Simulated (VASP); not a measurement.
Set up this calculation in VASP 6.6.1, as the native input.

```
Task                   : single point
Functional             : PBE
Potentials or basis    : VASP PAW PBE potentials, release 64 (Sn_d, Te, O)
Cutoff                 : 520 eV
k mesh                 : 3 × 3 × 6
Occupations            : gaussian, width 0.1 eV
Spin                   : no spin polarisation
Dipole correction      : no
Further INCAR settings : ALGO = Normal; EDIFF = 1e-07; NBANDS = 39
```

The structure of Sn3TeO2 lies in POSCAR:

```
Sn3TeO2
1.0
    7.5048914779      0.0000000000      0.0000000000
   -3.7524457389      6.4994266725      0.0000000000
    0.0000000000      0.0000000000      3.0219446086
Sn Te O
3 1 2
Direct
    0.5000000000      0.0000000000      0.0000000000
    0.0000000000      0.5000000000      0.0000000000
    0.5000000000      0.5000000000      0.0000000000
    0.0000000000      0.0000000000      0.5000000000
    0.3333333333      0.6666666667      0.0000000000
    0.6666666667      0.3333333333      0.0000000000
```

The cell was generated, and may not be a known phase.

These files were run (other wordings do the same):

INCAR

```
SYSTEM = Sn3TeO2
PREC = Accurate
ENCUT = 520
EDIFF = 1E-7
ISMEAR = 0
SIGMA = 0.1
LREAL = .False.
LASPH = .True.
NELM = 100
ALGO = Normal
ISIF = 2
LWAVE = .False.
LCHARG = .True.
GGA = PE
LELF = .True.
LVHAR = .True.
NBANDS = 39
```

KPOINTS

```
Automatic mesh
0
Gamma
  3 3 6
  0 0 0
```

Potentials or basis: VASP PAW PBE potentials, release 64 (Sn_d, Te, O).

Run with:

```console
$ cat potpaw_PBE.64/Sn_d/POTCAR potpaw_PBE.64/Te/POTCAR potpaw_PBE.64/O/POTCAR > POTCAR
$ mpirun -np 1 vasp_std > vasp.out
```

Results of the run:

The pressure is 0.1 GPa. The band gap on the k mesh is zero (bands 30 and 31 overlap by 1.70 eV).

Caveat: spin-orbit coupling is left out, which moves the levels of the heavy elements.

Wall time 61 s on 1 thread of Intel(R) Xeon(R) Platinum 8488C (Sapphire Rapids) (shared host), peak memory 0.28 GiB.
